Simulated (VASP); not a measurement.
Runs of VASP 6.6.1 on SnH2. The structure is cubic, space group Fm-3m (No. 225). The conventional cell has a = 5.309 Å, b = 5.309 Å, c = 5.309 Å, α = 90.00°, β = 90.00°, γ = 90.00°. Within 3.0 Å of Sn (site symmetry m-3m) lie 8 H at 2.30 Å. H (site symmetry -43m) has 4 Sn at 2.30 Å and 6 H at 2.65 Å within 3.0 Å. 

```tsv
level	k mesh	cutoff (eV)	smearing	grid for exact exchange (PRECFOCK)	share of exact exchange	screening parameter	gap on the mesh (eV)	pressure (GPa)
PBE	6 × 6 × 6	500	methfessel-paxton 0.5 eV	-	-	-	none	1.5
HSE06	4 × 4 × 4	400	fermi-dirac 0.02 eV	Normal	0.25	0.2079 1/Å	none	-1.9
PBE-based screened hybrid with 40 % exact exchange	4 × 4 × 4	400	fermi-dirac 0.02 eV	Normal	0.4	0.5 1/Å	none	(a)
PBE	6 × 6 × 6	500	methfessel-paxton 0.2 eV	-	-	-	none	1.5
```

Alike in all rows: task single point; potentials or basis VASP PAW PBE potentials, release 64 (Sn_d, H); no spin polarisation; cell as given.

Task: Estimate the missing entries.

Result: (a) -2.0.

Caveats: some runs use coarse meshes; the structure was generated, so it needn't be the stable form of SnH2; spin-orbit coupling is left out, which moves the levels of the heavy elements; the PAW data sets were made with another functional, which shifts forces and pressure a little (at least some runs).

A k mesh can miss the band edges, and the runs leave out spin-orbit coupling on Sn.

A gap of «none» marks levels without a gap at the run's occupations.

Timing: 4 timed runs behind this (inputs of 3 atoms) took 10 s to 6.4 min of wall time each, on one MPI rank of Intel Xeon (Emerald Rapids) or Intel Xeon 8481C. For example: PBE single point (2 runs), 10 to 26 s each; HSE06 single point, 4.8 min. Launch command: `mpirun -np 1 vasp_std > vasp.out`. Each time covers all that its run computed. The hosts were shared with other jobs, which can slow a run.
